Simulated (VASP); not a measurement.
A run of VASP 6.6.1:

File INCAR:

```
SYSTEM = HgSCl
PREC     = Accurate       ! precision mode
ENCUT    = 500            ! plane-wave cutoff, eV
EDIFF    = 1E-6           ! SCF threshold, eV
ISMEAR   = -1             ! smearing method
SIGMA    = 0.0499         ! smearing width, eV
LREAL    = .False.        ! projectors in reciprocal space
LASPH    = .True.         ! aspherical terms in the spheres
NELM     = 120            ! most SCF steps
ALGO     = Normal         ! electronic algorithm
ISIF     = 2              ! what is computed and relaxed
LWAVE    = .False.        ! write WAVECAR
LCHARG   = .False.        ! write CHGCAR
GGA      = PE             ! functional
NBANDS   = 34             ! bands
GGA_COMPAT= .False.
```

The input KPOINTS:

```
Automatic mesh
0
Gamma
  3 4 2
  0.5 0.5 0.5
```

POSCAR

```
HgSCl
1.0
    6.1710450000      0.0000000000      0.0000000000
    0.0000000000      4.2295920000      0.0000000000
   -0.2004850000      0.0000000000      8.6351540000
Hg Cl S
2 2 2
Direct
    0.0490000000      0.2500000000      0.2020000000
    0.9510000000      0.7500000000      0.7980000000
    0.7370000000      0.2500000000      0.0270000000
    0.2630000000      0.7500000000      0.9730000000
    0.3510000000      0.2500000000      0.3640000000
    0.6490000000      0.7500000000      0.6360000000
```

Potentials or basis: VASP PAW PBE potentials, release 64 (Hg, Cl, S).

Run with:

```bash
$ cat potpaw_PBE.64/Hg/POTCAR potpaw_PBE.64/Cl/POTCAR potpaw_PBE.64/S/POTCAR > POTCAR
$ mpirun -np 1 vasp_std > vasp.out
```

Hardware: 1 thread of Intel(R) Xeon(R) Processor (Emerald Rapids) (shared host).

How long does it take, and how much memory?

It took 50 s on 1 thread of Intel(R) Xeon(R) Processor (Emerald Rapids), with other jobs on the host, peak memory 0.31 GiB. Counts: scf iterations 15, k points 6.
